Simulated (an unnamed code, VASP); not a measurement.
# La in VASP and in the unnamed code

```
CELL_PARAMETERS angstrom
3.77972 0.00000 0.00000
0.00000 6.10309 0.00000
0.00000 0.00000 20.36440
ATOMIC_POSITIONS crystal
La 0.00000 0.75000 0.40058
La 0.50000 0.25000 0.44841
La 0.50000 0.75000 0.55159
La 0.00000 0.25000 0.59942
```

Alike in both runs: task single point; functional PBE; k mesh 11 × 7 × 1; occupations fermi-dirac, width 0.1 eV; no spin polarisation.

```csv
,VASP,unnamed code
version,VASP 6.6.1,unnamed code
potentials or method,"VASP PAW PBE potentials, release 64 (La), cutoff 520 eV","all-electron LAPW, scalar-relativistic"
```

```tsv
	VASP	unnamed code	unnamed code less VASP
rms of the force components (eV/Å)	0.005	0.001	-0.0040
```

Atom by atom the forces differ by 0.004 eV/Å (rms over components). The unnamed code ran all-electron here, and VASP with PAW potentials. The unnamed code's warnings: slab cell height set.

Spin-orbit coupling is off throughout.

Run times:

|  | VASP | unnamed code |
| --- | --- | --- |
| wall time | not given | 61 s |
| run on | 1 core | 2 threads |
| processor | AMD EPYC 9R45 (Zen 5) | Arm Neoverse V2 |
| launch command | `mpirun -np 1 vasp_std > vasp.out` | `dft run input.yaml --threads 2 --pin off --max-ram 4096MiB --backend cpu --events-out ev --progress --plain --runs-dir out` |

Each time is that of a single run on a host shared with other jobs, which can slow it. A time includes anything else that the run computed. The unnamed code was a development build.
